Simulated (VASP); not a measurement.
# As: elastic constants with LDA

Crystal: As.

```
CELL_PARAMETERS angstrom
1.88080 1.08588 3.51406
-1.88080 1.08588 3.51406
0.00000 -2.17176 3.51406
ATOMIC_POSITIONS crystal
As 0.22600 0.22600 0.22600
As 0.77400 0.77400 0.77400
```

```yaml
Program: VASP 6.6.1
Task: elastic constants
Functional: LDA
Potentials_or_basis: VASP PAW LDA potentials, release 64 (As)
Cutoff: 600 eV
k_mesh: 7 × 7 × 7
Occupations: fermi-dirac, width 0.05 eV
Spin: no spin polarisation
Dipole_correction: no
Ions_in_elastic_constants: relaxed
Further_INCAR_settings: ALGO = Normal; EDIFF = 1e-08; IBRION = 6; POTIM = 0.015; NSW = 1; ISIF = 3
```

```
Voigt bulk modulus            : 59 GPa
Highest phonon frequency at Γ : 256 cm⁻¹
```

Phonon frequencies in cm⁻¹ (negative: imaginary):
```tsv
q point	frequencies
(0.000, 0.000, 0.000)	0 0 0 193 193 256
```

Elastic tensor in Voigt notation (GPa, in the Cartesian axes of the cell as first typed):
```
125  58  34 -17   0   0
 58 125  34  17   0   0
 34  34  30   0   0   0
-17  17   0  33   0   0
  0   0   0   0  33 -17
  0   0   0   0 -17  34
```

Clamped-ion elastic tensor (GPa):
```
143  64  55 -32   0   0
 64 143  55  32   0   0
 55  55  65   0   0   0
-32  32   0  69   0   0
  0   0   0   0  69 -32
  0   0   0   0 -32  39
```

Wall time 14 min on 1 thread of Intel Xeon 8259CL, on a shared host, peak memory 0.3 GiB.

Pressure term: the pressures along x, y and z are −0.73, −0.73 and −1.7 GPa, from OUTCAR's first "in kB" line. By the convention of its IBRION = 6 tables, VASP leaves the pressure out of the nine constants of the upper-left block (C11, C12, …, C33). The slopes of stress against strain, which give the moduli and decide stability, include it. So each of those nine had the mean of the pressures along its two axes added, and the others, such as C44, are unchanged. For a stress that isn't hydrostatic this is approximate, and the constants may still be off by about 0.92 GPa. That makes C11 125 GPa in place of 126, and the Voigt bulk modulus 59 GPa in place of 60.

Caveat: the cell is under stress, which shifts elastic constants.
